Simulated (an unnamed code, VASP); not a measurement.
**TaVN2 in VASP and in the unnamed code**

```
Ta V N
1.0
     3.04987    0.00000    0.00000
     0.00000    3.04987    0.00000
     0.00000    0.00000    4.29606
Ta V N
1 1 2
Direct
  0.00000 0.00000 0.00000
  0.50000 0.50000 0.50000
  0.50000 0.50000 0.00000
  0.00000 0.00000 0.50000
```

Alike in both runs: functional LDA; k mesh 9 × 9 × 6; occupations fermi-dirac, width 0.05 eV; collinear spin.

|  | VASP | unnamed code |
| --- | --- | --- |
| version | VASP 6.6.1 | unnamed code |
| potentials or method | VASP PAW LDA potentials, release 64 (Ta_pv, V_sv, N), cutoff 520 eV | all-electron LAPW, scalar-relativistic |
| task | single point | band structure |

VASP gave:

| Property | Result |
| --- | --- |
| gap on the k mesh at the Fermi level (eV) | none |
| pressure (GPa) | -18.0 |
| traceless stress, the component that is largest in VASP (GPa) | -1.74 |
| net moment per atom (μB) | 0.00 |
| size of the moment on the site where the two differ most (μB) | 0.00 |

Problem. Which values does the unnamed code return?

Solution. gap on the k mesh at the Fermi level (eV): none; pressure (GPa): -19.3; traceless stress, the component that is largest in VASP (GPa): -1.68; net moment per atom (μB): 0.05; size of the moment on the site where the two differ most (μB): 0.18.

LDA's correlation is that of Perdew and Zunger in VASP and of Perdew and Wang (1992) in the unnamed code. Site moments also hang on the region over which each program counts them. A gap of «none» marks a metal or a gap that the smearing closes. The unnamed code ran all-electron here, and VASP with PAW potentials.

Spin-orbit coupling is off throughout.

How long it took:

|  | VASP | unnamed code |
| --- | --- | --- |
| wall time | not given | 17 s |
| run on | 1 core | 4 threads |
| processor | Intel Xeon Platinum 8488C (Sapphire Rapids) | AMD EPYC 9R45 (Zen 5) |
| launch command | `mpirun -np 1 vasp_std > vasp.out` | `dft run input.yaml --threads 4 --pin off --max-ram 12288MiB --backend cpu --events-out ev --progress --plain --runs-dir out` |

Each time is that of a single run on a host shared with other jobs, which can slow it. A time includes anything else that the run computed. The unnamed code was a development build.
